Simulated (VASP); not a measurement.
# LiY3 (Fm-3m) in VASP: further runs, part 2 of 2

VASP 6.6.1. The steps go on from the part before.

## 4. Relaxation of cell and atoms, PBE+D3(BJ)

INCAR

```
  PREC = Accurate
  ENCUT = 600
  EDIFF = 1E-6
  ISMEAR = -1
  SIGMA = 0.05
  LREAL = F
  LASPH = T
  NELM = 60
  ALGO = Fast
  ISIF = 3
  LWAVE = F
  LCHARG = F
  GGA = PE
  IVDW = 12
  IBRION = 2
  NSW = 60
  EDIFFG = -0.01
```

KPOINTS

```
regular mesh
0
Gamma
  6 6 6
```

POSCAR

```
LiY3
1.0
    0.0000000000      3.8998520000      3.8998520000
    3.8998520000      0.0000000000      3.8998520000
    3.8998520000      3.8998520000      0.0000000000
Y Li
3 1
Direct
    0.5000000000      0.5000000000      0.5000000000
    0.7500000000      0.7500000000      0.7500000000
    0.2500000000      0.2500000000      0.2500000000
    0.0000000000      0.0000000000      0.0000000000
```

Started as:

```console
$ cat potpaw_PBE.64/Y_sv/POTCAR potpaw_PBE.64/Li_sv/POTCAR > POTCAR
$ mpirun -np 1 vasp_std > vasp.out
```

It took 19 min on 1 thread of Intel Xeon Platinum 8488C (Sapphire Rapids), shared host; peak memory 0.4 GiB.

Results (log left out):

- Free energy: -21.6806 eV
- Relaxed volume: 28.12 Å³/atom
- Relaxed cell: a = 5.419 Å, b = 5.419 Å, c = 5.419 Å, α = 60.00°, β = 60.00°, γ = 60.00°
- Space group after relaxing (to 0.1 Å): Fm-3m (No. 225)
- Energy gained by relaxing: 8.6 meV/atom
- Ionic steps: 7
- Pressure after relaxing: 0.0 GPa
- Band gap on the k mesh: zero (bands 18 and 19 overlap by 0.83 eV)
- Dispersion energy per atom: -0.311 eV

Step by step:
| step | energy change (eV) | largest force (eV/Å) | pressure (GPa) | volume (Å³) |
| --- | --- | --- | --- | --- |
| 1 | 0.0000 | 0.0000 | -1.42 | 118.62 |
| 2 | -0.0318 | 0.0000 | -0.22 | 114.17 |
| 3 | -0.0327 | 0.0000 | -0.36 | 113.88 |
| 4 | -0.0339 | 0.0000 | -0.24 | 113.31 |
| 5 | -0.0345 | 0.0000 | 0.21 | 112.17 |
| 6 | -0.0345 | 0.0000 | -0.12 | 112.69 |
| 7 | -0.0346 | 0.0000 | -0.01 | 112.50 |

Final structure:
```xyz
4
Lattice="0.0000 3.8315 3.8315 3.8315 0.0000 3.8315 3.8315 3.8315 0.0000" Properties=species:S:1:pos:R:3 pbc="T T T"
Y     3.8315    3.8315    3.8315
Y     5.7473    5.7473    5.7473
Y     1.9158    1.9158    1.9158
Li    0.0000    0.0000    0.0000
```

Levels at points of the mesh, in eV from the Fermi level:
```csv
k point,band 15,band 16,band 17,band 18,band 19,band 20,band 21,band 22
"(0.00, 0.00, 0.00)",-1.00,-1.00,-0.44,-0.44,-0.44,0.58,0.58,0.58
"(0.50, 0.00, 0.00)",-2.09,-0.72,-0.72,-0.03,0.24,0.24,0.66,0.66
"(0.50, 0.50, 0.00)",-1.77,-1.44,-1.42,0.38,0.48,0.48,0.80,0.80
```

Caveat: the cutoff is under 1.25 times the usual one of these potentials, so pressure, stress and relaxed cells hold a basis-set (Pulay) error.

## 5. Relaxation of cell and atoms, PBE+D4

INCAR

```
SYSTEM = LiY3
ALGO = Normal ; EDIFF = 1E-7
EDIFFG = -0.01 ; ENCUT = 600
GGA = PE ; IBRION = 2
ISIF = 3 ; ISMEAR = -1
IVDW = 13 ; LASPH = .TRUE.
LCHARG = .FALSE. ; LREAL = .FALSE.
LWAVE = .FALSE. ; NELM = 60
NSW = 60 ; PREC = Accurate
SIGMA = 0.05
```

KPOINTS

```
k-points
0
G
  6 6 6
  0 0 0
```

POSCAR is that of step 4.

Potentials or basis: VASP PAW PBE potentials, release 64 (Y_sv, Li_sv).

Started as:

```console
$ cat potpaw_PBE.64/Y_sv/POTCAR potpaw_PBE.64/Li_sv/POTCAR > POTCAR
$ mpirun -np 1 vasp_std > vasp.out
```

OUTCAR:

```text
SYSTEM = LiY3
   EDIFF = 1E-7
   EDIFFG = -0.01
   ENCUT = 600
   GGA = PE
   IBRION = 2
   ISIF = 3
   ISMEAR = -1
   IVDW = 13
   LASPH = .TRUE.
   LREAL = .FALSE.
   NELM = 60
   NSW = 60
   PREC = Accurate

 ion  position               nearest neighbor table
   1  0.500  0.500  0.500-   2 3.38   3 3.38   3 3.38   3 3.38   3 3.38   2 3.38   2 3.38   2 3.38

   2  0.750  0.750  0.750-   1 3.38   4 3.38   1 3.38   1 3.38   1 3.38   4 3.38   4 3.38   4 3.38
                             3 3.90   3 3.90   3 3.90   3 3.90   3 3.90   3 3.90
   3  0.250  0.250  0.250-   1 3.38   4 3.38   4 3.38   4 3.38   4 3.38   1 3.38   1 3.38   1 3.38
                             2 3.90   2 3.90   2 3.90   2 3.90   2 3.90   2 3.90
   4  0.000  0.000  0.000-   2 3.38   3 3.38   2 3.38   2 3.38   2 3.38   3 3.38   3 3.38   3 3.38

  LATTYP: Found a face centered cubic cell.
 ALAT       =     7.7997040000

  Lattice vectors:

 A1 = (   0.0000000000,   3.8998520000,   3.8998520000)
 A2 = (   3.8998520000,   0.0000000000,   3.8998520000)
 A3 = (   3.8998520000,   3.8998520000,   0.0000000000)

Analysis of symmetry for initial positions (statically):
=====================================================================
 Subroutine PRICEL returns:
 Original cell was already a primitive cell.

 Routine SETGRP: Setting up the symmetry group for a
 face centered cubic supercell.

 Subroutine GETGRP returns: Found 48 space group operations
 (whereof 48 operations were pure point group operations)
 out of a pool of 48 trial point group operations.

The static configuration has the point symmetry O_h .

Analysis of symmetry for dynamics (positions and initial velocities):
=====================================================================
 Subroutine PRICEL returns:
 Original cell was already a primitive cell.

 Routine SETGRP: Setting up the symmetry group for a
 face centered cubic supercell.

 Subroutine GETGRP returns: Found 48 space group operations
 (whereof 48 operations were pure point group operations)
 out of a pool of 48 trial point group operations.

The dynamic configuration has the point symmetry O_h .

 Subroutine INISYM returns: Found 48 space group operations
 (whereof 48 operations are pure point group operations),
 and found     1 'primitive' translations
[... 89 lines left out ...]
   NELM   =     60;   NELMIN=  2; NELMDL= -5     # of ELM steps
   EDIFF  = 0.1E-06   stopping-criterion for ELM
   LREAL  =      F    real-space projection
   EDIFFG = -.1E-01   stopping-criterion for IOM
   NSW    =     60    number of steps for IOM
   IBRION =      2    ionic relax: 0-MD 1-quasi-New 2-CG
   NFREE  =      1    steps in history (QN), initial steepest desc. (CG)
   ISIF   =      3    stress and relaxation
   ISYM   =      2    0-nonsym 1-usesym 2-fastsym
   POTIM  = 0.5000    time-step for ionic-motion
   TEBEG  =    0.0;   TEEND  =   0.0 temperature during run
   PSTRESS=    0.0 pullay stress
   NELECT =      36.0000    total number of electrons
   NUPDOWN=      -1.0000    fix difference up-down
   EMIN   =  10.00;   EMAX   =-10.00  energy-range for DOS
   EFERMI =   0.00;   METHOD = LEGACY
   ISMEAR =    -1;   SIGMA  =   0.05  broadening in eV -4-tet -1-fermi 0-gaus
   EFERMI_NEDOS =   21; number of points for ismear=-14 and -15
   IALGO  =     38    algorithm
   IMIX   =      4    mixing-type and parameters
     AMIX     =   0.40;   BMIX     =  1.00
     AMIX_MAG =   1.60;   BMIX_MAG =  1.00
  volume/ion in A,a.u.               =      29.66       200.13
  Fermi-wavevector in a.u.,A,eV,Ry     =   1.100147  2.078977 16.467462  1.210324
  Thomas-Fermi vector in A             =   2.236554
   LORBIT       =      0    0 simple, 1 ext, 2 COOP (PROOUT), +10 PAW based schemes
   GGA     = PE    functional components
   LHFCALC =     F    Hartree Fock is set to
   AEXX    =    0.0000 exact exchange contribution
   IVDW    =    13    specifies the selected vdW correction
   LEPSILON=     F    determine dielectric tensor
   LRPA    =     F    only Hartree local field effects (RPA)
 conjugate gradient relaxation of ions
 non-spin polarized calculation
  energy-cutoff  :      600.00
  volume of cell :      118.62
 maximum number of plane-waves:      3984
 NGX is ok and might be reduce to    48

--------------------------------------- Ionic step        1  -------------------------------------------

 number of electron      36.0000004 magnetization

 Free energy of the ion-electron system (eV)
  ---------------------------------------------------
  ext. energy  EPLUGINS =         0.00000000
  ---------------------------------------------------
  free energy    TOTEN  =       -20.46835603 eV

  energy without entropy =      -20.43300171  energy(sigma->0) =      -20.45067887

------------------------ aborting loop because EDIFF is reached ----------------------------------------

  DFT-D4 for vdW energy calculation

  Edisp (eV):   -0.69548
[... 75 lines left out ...]
--------------------------------------- Ionic step        3  -------------------------------------------

 number of electron      36.0000003 magnetization

 Free energy of the ion-electron system (eV)
  ---------------------------------------------------
  ext. energy  EPLUGINS =         0.00000000
  ---------------------------------------------------
  free energy    TOTEN  =       -20.45827646 eV

  energy without entropy =      -20.42358302  energy(sigma->0) =      -20.44092974

 E-fermi :   2.7814     XC(G=0):  -9.1528

 val. band max:        2.7810316754   @ k =   0.1667   0.1667   0.0000
 cond. band min:       2.8133249984   @ k =   0.5000   0.3333   0.0000
 fundamental gap:      0.0322933230
 Fermi energy:         2.7814495949

 k-point     1 :       0.0000    0.0000    0.0000
  band No.  band energies     occupation
      1     -42.8104      2.00000
      2     -40.1284      2.00000
      3     -40.0766      2.00000
      4     -39.9167      2.00000
      5     -20.1981      2.00000
      6     -20.1981      2.00000
[... 424 lines left out ...]
  FREE ENERGIE OF THE ION-ELECTRON SYSTEM (eV)
  ---------------------------------------------------
  free  energy   TOTEN  =       -21.1762881678 eV

  energy  without entropy=      -21.1415947259  energy(sigma->0) =      -21.15894145

 reached required accuracy - stopping structural energy minimisation
```

Run time: 2.6 min. Hardware: 1 thread of Intel Xeon Platinum 8488C (Sapphire Rapids), shared host; peak memory 0.36 GiB.

Results:

```yaml
Free_energy: -21.1763 eV
Relaxed_volume: 28.72 Å³/atom
Relaxed_cell: a = 5.457 Å, b = 5.457 Å, c = 5.457 Å, α = 60.00°, β = 60.00°, γ = 60.00°
Space_group_after_relaxing_to_0.1_Å: Fm-3m (No. 225)
Energy_gained_by_relaxing: 3.1 meV/atom
Ionic_steps: 3
Pressure_after_relaxing: 0.0 GPa
Band_gap_on_the_k_mesh: zero (bands 18 and 19 overlap by 0.83 eV)
Dispersion_energy_per_atom: -0.180 eV
```

Step by step:
| step | energy change (eV) | largest force (eV/Å) | pressure (GPa) | volume (Å³) |
| --- | --- | --- | --- | --- |
| 1 | 0.0000 | 0.0000 | -1.05 | 118.62 |
| 2 | -0.0123 | 0.0000 | -0.13 | 115.33 |
| 3 | -0.0125 | 0.0000 | 0.00 | 114.88 |

Final structure:
```xyz
4
Lattice="0.0000 3.8584 3.8584 3.8584 0.0000 3.8584 3.8584 3.8584 0.0000" Properties=species:S:1:pos:R:3 pbc="T T T"
Y     3.8584    3.8584    3.8584
Y     5.7876    5.7876    5.7876
Y     1.9292    1.9292    1.9292
Li    0.0000    0.0000    0.0000
```

Caveat: the cutoff is under 1.25 times the usual one of these potentials, so pressure, stress and relaxed cells hold a basis-set (Pulay) error.

## 6. Summary

```csv
task,level,cell,cutoff (eV),gap on the mesh (eV),pressure (GPa),relaxed volume (Å³/atom)
single point,PBE+D3(BJ),as given,520,none,-,-
relaxation of cell and atoms,PBE,relaxed,600,none,0.0,29.57
relaxation of cell and atoms,PBE+D3(BJ),relaxed,600,none,0.0,28.12
relaxation of cell and atoms,PBE+D4,relaxed,600,none,0.0,28.72
```

Alike in all rows: potentials or basis VASP PAW PBE potentials, release 64 (Y_sv, Li_sv); no spin polarisation; k mesh 6 × 6 × 6; smearing fermi-dirac 0.05 eV.

Caveats: the cutoff is under 1.25 times the usual one of these potentials, so pressure, stress and relaxed cells hold a basis-set (Pulay) error; three body term missing (at least some runs).

Absolute energies hang on the potentials; compare differences alone.

The gap in the log of VASP goes by the Fermi energy; the results here count the filled bands.